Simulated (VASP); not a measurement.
# SnO in VASP: notebook

The runs below take SnO through single point, with PBE+D3(BJ).

All numbers are computed with VASP 6.6.1; they aren't measurements. Logs are shortened: lines on timing, memory, paths and dates and some standing lists are left out, and cuts for length are marked.

### Step 1. The cell of the first run

The cell holds a slab with vacuum, 8 atoms: a = 3.820 Å, b = 3.820 Å, c = 22.226 Å, α = 90.00°, β = 90.00°, γ = 90.00°.

### Step 2. Single point, PBE+D3(BJ) (layers slid over each other, then relaxed in part)

The input, INCAR:

```
ALGO     = Normal         # electronic algorithm
DIPOL    = 0.5 0.5 0.407
EDIFF    = 1E-6           # SCF threshold, eV
ENCUT    = 520            # plane-wave cutoff, eV
GGA      = PE             # functional
GGA_COMPAT= F            
IDIPOL   = 3            
ISIF     = 2              # what is computed and relaxed
ISMEAR   = 0              # smearing method
IVDW     = 12             # dispersion correction
LASPH    = T              # aspherical terms in the spheres
LCHARG   = T              # write CHGCAR
LDIPOL   = T            
LELF     = T              # ELF
LREAL    = F              # projectors in reciprocal space
LVACPOTAV= T            
LVHAR    = T            
LWAVE    = F              # write WAVECAR
NBANDS   = 50             # bands
NELM     = 120            # most SCF steps
NELMDL   = -8           
PREC     = Accurate       # precision mode
SIGMA    = 0.05           # smearing width, eV
```

The input, KPOINTS:

```
k-points
0
Gamma
  7 7 1
```

The input, POSCAR:

```
SnO
1.0
    3.8201713480      0.0000000000      0.0000000000
    0.0000000000      3.8201713480      0.0000000000
    0.0000000000      0.0000000000     22.2260704682
Sn O
4 4
Direct
    0.5000000000      0.0000000000      0.2024649389
    0.0000000000      0.5000000000      0.3087283122
    0.0000000000      0.6666666667      0.5047654671
    0.5000000000      0.1666666667      0.6110266110
    0.0000000000      0.0000000000      0.2555975018
    0.5000000000      0.5000000000      0.2555982959
    0.5000000000      0.6666666667      0.5578977561
    0.0000000000      0.1666666667      0.5578985469
```

Potentials or basis: VASP PAW PBE potentials, release 64 (Sn_d, O).

On the command line:

```sh
cat potpaw_PBE.64/Sn_d/POTCAR potpaw_PBE.64/O/POTCAR > POTCAR
mpirun -np 1 vasp_std > vasp.out
```

OUTCAR:

```text
EDIFF = 1E-6
   ENCUT = 520
   GGA = PE
   ISIF = 2
   ISMEAR = 0
   IVDW = 12
   LASPH = T
   LREAL = F
   NELM = 120
   NELMDL = -8
   PREC = Accurate
 IVDW          = 12

 ion  position               nearest neighbor table
   1  0.500  0.000  0.202-   5 2.25   5 2.25   6 2.25   6 2.25   2 3.59   2 3.59   2 3.59   2 3.59

   2  0.000  0.500  0.309-   6 2.25   6 2.25   5 2.25   5 2.25   1 3.59   1 3.59   1 3.59   1 3.59

   3  0.000  0.667  0.505-   7 2.25   7 2.25   8 2.25   8 2.25   4 3.59   4 3.59   4 3.59   4 3.59

   4  0.500  0.167  0.611-   8 2.25   8 2.25   7 2.25   7 2.25   3 3.59   3 3.59   3 3.59   3 3.59

   5  0.000  0.000  0.256-   2 2.25   2 2.25   1 2.25   1 2.25
   6  0.500  0.500  0.256-   2 2.25   2 2.25   1 2.25   1 2.25
   7  0.500  0.667  0.558-   4 2.25   4 2.25   3 2.25   3 2.25
   8  0.000  0.167  0.558-   4 2.25   4 2.25   3 2.25   3 2.25

  LATTYP: Found a simple tetragonal cell.
 ALAT       =     3.8201713480
 C/A-ratio  =     5.8180820815

  Lattice vectors:

 A1 = (   3.8201713480,   0.0000000000,   0.0000000000)
 A2 = (   0.0000000000,   3.8201713480,   0.0000000000)
 A3 = (   0.0000000000,   0.0000000000,  22.2260704682)

Analysis of symmetry for initial positions (statically):
=====================================================================
 Subroutine PRICEL returns:
 Original cell was already a primitive cell.

 Routine SETGRP: Setting up the symmetry group for a
 simple tetragonal supercell.

 Subroutine GETGRP returns: Found  4 space group operations
 (whereof  2 operations were pure point group operations)
 out of a pool of 16 trial point group operations.

The static configuration has the point symmetry C_1h.
 The point group associated with its full space group is C_2h.

Analysis of symmetry for dynamics (positions and initial velocities):
=====================================================================
 Subroutine PRICEL returns:
 Original cell was already a primitive cell.

 Routine SETGRP: Setting up the symmetry group for a
 simple tetragonal supercell.

 Subroutine GETGRP returns: Found  4 space group operations
 (whereof  2 operations were pure point group operations)
 out of a pool of 16 trial point group operations.

The dynamic configuration has the point symmetry C_1h.
 The point group associated with its full space group is C_2h.

 Subroutine INISYM returns: Found  4 space group operations
 (whereof  2 operations are pure point group operations),
 and found     1 'primitive' translations

----------------------------------------------------------------------------------------

                                     Primitive cell

  volume of cell :     324.3608

  direct lattice vectors                    reciprocal lattice vectors
     3.820171348  0.000000000  0.000000000     0.261768363  0.000000000  0.000000000
     0.000000000  3.820171348  0.000000000     0.000000000  0.261768363  0.000000000
     0.000000000  0.000000000 22.226070468     0.000000000  0.000000000  0.044992209

  length of vectors
     3.820171348  3.820171348 22.226070468     0.261768363  0.261768363  0.044992209

  position of ions in fractional coordinates (direct lattice)
     0.500000000  0.000000000  0.202464939
     0.000000000  0.500000000  0.308728312
     0.000000000  0.666666667  0.504765467
     0.500000000  0.166666667  0.611026611
     0.000000000  0.000000000  0.255597502
     0.500000000  0.500000000  0.255598296
     0.500000000  0.666666667  0.557897756
     0.000000000  0.166666667  0.557898547

  ion indices of the primitive-cell ions
   primitive index   ion index
                 1           1
                 2           2
                 3           3
                 4           4
                 5           5
                 6           6
                 7           7
                 8           8

----------------------------------------------------------------------------------------

 KPOINTS: k-points

Automatic generation of k-mesh.
 Grid dimensions read from file:
 generate k-points for:    7    7    1

 Generating k-lattice:

  Cartesian coordinates                     Fractional coordinates (reciprocal lattice)
     0.037395480  0.000000000  0.000000000     0.142857143  0.000000000  0.000000000
     0.000000000  0.037395480  0.000000000     0.000000000  0.142857143  0.000000000
     0.000000000  0.000000000  0.044992209     0.000000000  0.000000000  1.000000000

  Length of vectors
     0.037395480  0.037395480  0.044992209

  Shift w.r.t. Gamma in fractional coordinates (k-lattice)
     0.000000000  0.000000000  0.000000000

 Subroutine IBZKPT returns following result:
 ===========================================

 Found     16 irreducible k-points:

 Following reciprocal coordinates:
            Coordinates               Weight
  0.000000  0.000000  0.000000      1.000000
  0.142857  0.000000  0.000000      2.000000
  0.000000  0.142857  0.000000      2.000000
  0.285714  0.000000  0.000000      2.000000
  0.000000  0.285714  0.000000      2.000000
  0.428571  0.000000  0.000000      2.000000
[... 8 lines left out ...]
 -0.285714  0.428571  0.000000      4.000000
  0.428571  0.428571  0.000000      4.000000
   k-points           NKPTS =     16   k-points in BZ     NKDIM =     16   number of bands    NBANDS=     50
   number of dos      NEDOS =    301   number of ions     NIONS =      8
   total plane-waves  NPLWV = 131712
   dimension x,y,z NGX =    28 NGY =   28 NGZ =  168
   dimension x,y,z NGXF=    56 NGYF=   56 NGZF=  336
   ions per type =               4   4
   NGX,Y,Z   is equivalent  to a cutoff of  12.19, 12.19, 12.57 a.u.
   NGXF,Y,Z  is equivalent  to a cutoff of  24.37, 24.37, 25.13 a.u.
 SYSTEM =  unknown system
   PREC   = accura    normal or accurate (medium, high low for compatibility)
   ISTART =      0    job   : 0-new  1-cont  2-samecut
   ICHARG =      2    charge: 1-file 2-atom 10-const
   ISPIN  =      1    spin polarized calculation?
   LNONCOLLINEAR =      F non collinear calculations
   LSORBIT =      F    spin-orbit coupling
   LASPH  =      T    aspherical Exc in radial PAW
   ENCUT  =  520.0 eV  38.22 Ry    6.18 a.u.   7.10  7.10 41.33*2*pi/ulx,y,z
   NELM   =    120;   NELMIN=  2; NELMDL= -8     # of ELM steps
   EDIFF  = 0.1E-05   stopping-criterion for ELM
   LREAL  =      F    real-space projection
   EDIFFG = 0.1E-04   stopping-criterion for IOM
   NSW    =      0    number of steps for IOM
   IBRION =     -1    ionic relax: 0-MD 1-quasi-New 2-CG
   NFREE  =      0    steps in history (QN), initial steepest desc. (CG)
   ISIF   =      2    stress and relaxation
   ISYM   =      2    0-nonsym 1-usesym 2-fastsym
   POTIM  = 0.5000    time-step for ionic-motion
   TEBEG  =    0.0;   TEEND  =   0.0 temperature during run
   PSTRESS=    0.0 pullay stress
   NELECT =      80.0000    total number of electrons
   NUPDOWN=      -1.0000    fix difference up-down
   EMIN   =  10.00;   EMAX   =-10.00  energy-range for DOS
   EFERMI =   0.00;   METHOD = LEGACY
   ISMEAR =     0;   SIGMA  =   0.05  broadening in eV -4-tet -1-fermi 0-gaus
   EFERMI_NEDOS =   21; number of points for ismear=-14 and -15
   IALGO  =     38    algorithm
   IMIX   =      4    mixing-type and parameters
     AMIX     =   0.40;   BMIX     =  1.00
     AMIX_MAG =   1.60;   BMIX_MAG =  1.00
  volume/ion in A,a.u.               =      40.55       273.61
  Fermi-wavevector in a.u.,A,eV,Ry     =   1.026665  1.940115 14.341095  1.054041
  Thomas-Fermi vector in A             =   2.160570
   LORBIT       =      0    0 simple, 1 ext, 2 COOP (PROOUT), +10 PAW based schemes
   GGA     = PE    functional components
   LHFCALC =     F    Hartree Fock is set to
   AEXX    =    0.0000 exact exchange contribution
   IVDW    =    12    specifies the selected vdW correction
   LEPSILON=     F    determine dielectric tensor
   LRPA    =     F    only Hartree local field effects (RPA)
 non-spin polarized calculation
 Gauss-broadening in eV      SIGMA  =   0.05
  energy-cutoff  :      520.00
  volume of cell :      324.36
 maximum number of plane-waves:      8769
   NGX = 15   NGY = 15   NGZ = 83

 dipolmoment           0.000000      0.000000      0.000067 electrons x Angstroem

 number of electron      79.9999987 magnetization

 dipolmoment           0.000000      0.000000     -0.001395 electrons x Angstroem

 Free energy of the ion-electron system (eV)
  ---------------------------------------------------
  ext. energy  EPLUGINS =         0.00000000
  ---------------------------------------------------
  free energy    TOTEN  =       -45.14462780 eV

  energy without entropy =      -45.14462780  energy(sigma->0) =      -45.14462780

 E-fermi :   0.0525     XC(G=0):  -5.3304

 val. band max:       -0.2198653135   @ k =   0.1429   0.1429   0.0000
 cond. band min:       2.3169065088   @ k =   0.4286   0.0000   0.0000
 fundamental gap:      2.5367718223
 Fermi energy:         0.0525390195

 k-point     1 :       0.0000    0.0000    0.0000
  band No.  band energies     occupation
      1     -21.0514      2.00000
      2     -21.0416      2.00000
      3     -20.6895      2.00000
      4     -20.6798      2.00000
      5     -20.6523      2.00000
      6     -20.6522      2.00000
[... 42 lines left out ...]
     49       5.2141      0.00000
     50       5.2235      0.00000

 k-point     2 :       0.1429    0.0000    0.0000
  band No.  band energies     occupation
      1     -21.0425      2.00000
      2     -21.0327      2.00000
      3     -20.6903      2.00000
      4     -20.6806      2.00000
      5     -20.6540      2.00000
      6     -20.6515      2.00000
[... 42 lines left out ...]
     49       5.3627      0.00000
     50       5.6369      0.00000

 k-point     3 :       0.0000    0.1429    0.0000
  band No.  band energies     occupation
      1     -21.0425      2.00000
      2     -21.0327      2.00000
      3     -20.6903      2.00000
      4     -20.6806      2.00000
      5     -20.6541      2.00000
      6     -20.6515      2.00000
[... 42 lines left out ...]
     49       5.4005      0.00000
     50       5.4999      0.00000

 k-point     4 :       0.2857    0.0000    0.0000
  band No.  band energies     occupation
      1     -21.0175      2.00000
      2     -21.0077      2.00000
      3     -20.7875      2.00000
      4     -20.7778      2.00000
      5     -20.6584      2.00000
      6     -20.6504      2.00000
[... 575 lines left out ...]
 k-point    15 :      -0.2857    0.4286    0.0000
  band No.  band energies     occupation
      1     -20.9865      2.00000
      2     -20.9767      2.00000
      3     -20.9444      2.00000
      4     -20.9346      2.00000
      5     -20.6568      2.00000
      6     -20.6505      2.00000
[... 42 lines left out ...]
     49       5.7048      0.00000
     50       6.1890      0.00000

 k-point    16 :       0.4286    0.4286    0.0000
  band No.  band energies     occupation
      1     -20.9923      2.00000
      2     -20.9825      2.00000
      3     -20.9783      2.00000
      4     -20.9686      2.00000
      5     -20.6594      2.00000
      6     -20.6521      2.00000
[... 42 lines left out ...]
     49       6.0443      0.00000
     50       6.0986      0.00000

------------------------ aborting loop because EDIFF is reached ----------------------------------------

 Edisp (eV)   -1.22471

 E8    (eV) :    -0.5412

  FORCE on cell =-STRESS in cart. coord.  units (eV):
  Direction    XX          YY          ZZ          XY          YZ          ZX
  --------------------------------------------------------------------------------------
  -------------------------------------------------------------------------------------
  Total       0.23356     0.25069     0.29111     0.00000     0.16256     0.00000
  in kB       1.15365     1.23828     1.43792     0.00000     0.80296     0.00000
  external pressure =        1.28 kB  Pullay stress =        0.00 kB

 VOLUME and BASIS-vectors are now :
 -----------------------------------------------------------------------------
  energy-cutoff  :      520.00
  volume of cell :      324.36
      direct lattice vectors                 reciprocal lattice vectors
     3.820171348  0.000000000  0.000000000     0.261768363  0.000000000  0.000000000
     0.000000000  3.820171348  0.000000000     0.000000000  0.261768363  0.000000000
     0.000000000  0.000000000 22.226070468     0.000000000  0.000000000  0.044992209

 POSITION                                       TOTAL-FORCE (eV/Angst)
 -----------------------------------------------------------------------------------
      1.91009      0.00000      4.50000         0.000000     -0.003149     -0.096849
      0.00000      1.91009      6.86182         0.000000     -0.016801      0.096722
      0.00000      2.54678     11.21895         0.000000      0.016801     -0.096722
      1.91009      0.63670     13.58072         0.000000      0.003149      0.096849
      0.00000      0.00000      5.68093         0.000000     -0.015492      0.000675
      1.91009      1.91009      5.68095         0.000000      0.005761      0.000647
      1.91009      2.54678     12.39987         0.000000     -0.005761     -0.000647
      0.00000      0.63670     12.39989         0.000000      0.015492     -0.000675
 -----------------------------------------------------------------------------------
    total drift:                                0.000000      0.000046     -0.433402

  FREE ENERGIE OF THE ION-ELECTRON SYSTEM (eV)
  ---------------------------------------------------
  free  energy   TOTEN  =       -46.3693343764 eV

  energy  without entropy=      -46.3693343764  energy(sigma->0) =      -46.36933438

 vacuum level on the upper side and lower side of the slab         4.930         4.947
```

Run time: 10 min. Hardware: 1 thread of AMD EPYC 9755, shared host; peak memory 0.41 GiB.

What came out:

```
Free energy                : -46.3693 eV
Largest force              : 0.098 eV/Å
Band gap on the k mesh     : 2.54 eV (least direct gap 2.58 eV)
Dispersion energy per atom : -0.153 eV
```

Forces on the atoms (eV/Å):
```
Sn   0.000 -0.003 -0.097
Sn   0.000 -0.017  0.097
Sn   0.000  0.017 -0.097
Sn   0.000  0.003  0.097
O    0.000 -0.015  0.001
O    0.000  0.006  0.001
O    0.000 -0.006 -0.001
O    0.000  0.015 -0.001
```

Caveat: the cell differs from its parent crystal (layers slid over each other, then relaxed in part); spin-orbit coupling is left out, which moves the levels of the heavy elements.

### Step 3. Single point, PBE+D3(BJ) (layers slid over each other, then relaxed in part)

The input, INCAR:

```
SYSTEM = SnO
PREC = Accurate ; ENCUT = 520
EDIFF = 1E-6 ; ISMEAR = 0
SIGMA = 0.05 ; LREAL = .FALSE.
LASPH = .TRUE. ; NELM = 120
ALGO = Normal ; ISIF = 2
LWAVE = .FALSE. ; LCHARG = .FALSE.
LDIPOL = .TRUE. ; IDIPOL = 3
DIPOL = 0.5 0.5 0.398 ; GGA = PE
IVDW = 12 ; NBANDS = 50
GGA_COMPAT = .FALSE. ; NELMDL = -8
```

The input, KPOINTS:

```
regular mesh
0
G
  7 7 1
  0 0 0
```

The input, POSCAR:

```
SnO
1.0
    3.8201713480      0.0000000000      0.0000000000
    0.0000000000      3.8201713480      0.0000000000
    0.0000000000      0.0000000000     22.2260704682
Sn O
4 4
Direct
    0.5000000000      0.0000000000      0.2024649389
    0.0000000000      0.5000000000      0.3086720132
    0.0000000000      0.8333333333      0.4872294435
    0.5000000000      0.3333333333      0.5934368593
    0.0000000000      0.0000000000      0.2555786571
    0.5000000000      0.5000000000      0.2555893294
    0.5000000000      0.8333333333      0.5403127091
    0.0000000000      0.3333333333      0.5403233545
```

Potentials or basis: VASP PAW PBE potentials, release 64 (Sn_d, O).

On the command line:

```sh
cat potpaw_PBE.64/Sn_d/POTCAR potpaw_PBE.64/O/POTCAR > POTCAR
mpirun -np 1 vasp_std > vasp.out
```

It took 8.3 min on 1 thread of Oxide Virtual Turin-like, shared host; peak memory 0.41 GiB.

It converged, with:

- Free energy: -46.4015 eV
- Largest force: 0.107 eV/Å
- Band gap on the k mesh: 2.27 eV (least direct gap 2.50 eV)
- Dispersion energy per atom: -0.157 eV

Forces in eV/Å, atoms in the order of the input:
```
Sn   0.000 -0.007 -0.097
Sn   0.000 -0.044  0.097
Sn   0.000  0.044 -0.097
Sn   0.000  0.007  0.097
O    0.000 -0.034  0.001
O    0.000  0.014  0.001
O    0.000 -0.014 -0.001
O    0.000  0.034 -0.001
```

Levels at points of the mesh, in eV from the valence-band top:
| k point | band 36 | band 37 | band 38 | band 39 | band 40 | band 41 | band 42 | band 43 | band 44 | band 45 |
| --- | --- | --- | --- | --- | --- | --- | --- | --- | --- | --- |
| (0.00, 0.00, 0.00) | -2.02 | -2.02 | -2.02 | -0.73 | -0.04 | 2.47 | 2.79 | 2.79 | 3.87 | 4.81 |

Caveat: the cell differs from its parent crystal (layers slid over each other, then relaxed in part); spin-orbit coupling is left out, which moves the levels of the heavy elements.
